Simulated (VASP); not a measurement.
The system is KF.

```
CELL_PARAMETERS angstrom
0.00000 2.65896 2.65896
2.65896 0.00000 2.65896
2.65896 2.65896 0.00000
ATOMIC_POSITIONS crystal
K 0.00000 0.00000 0.00000
F 0.50000 0.50000 0.50000
```

Base run:

- Program: VASP 6.6.1
- Functional: PBE
- Potentials or basis: VASP PAW PBE potentials, release 64 (K_sv, F)
- Cutoff: 600 eV
- k mesh: 8 × 8 × 8
- Occupations: gaussian, width 0.01 eV
- Spin: no spin polarisation

Its results: band gap on the k mesh 6.24 eV; pressure 1.9 GPa.

The run is repeated on the same cell with these changes: functional from PBE to HSE06; cutoff from 600 eV to 520 eV; k mesh from 8 × 8 × 8 to 4 × 4 × 4. What comes out?

Band gap on the k mesh 8.24 eV; pressure 1.1 GPa.

Several settings changed at once.

Caveats: some runs use coarse meshes; the PAW data sets were made with another functional, which shifts forces and pressure a little (at least some runs).

A k mesh can miss the band edges.

Wall times with 2 atoms in the input: PBE single point, 25 s; HSE06 single point, 5.1 min. They ran on one MPI rank of Intel Xeon 8481C. Launch command: `mpirun -np 1 vasp_std > vasp.out`. The times give a sense of scale, and aren't a controlled comparison. The hosts were shared with other jobs.
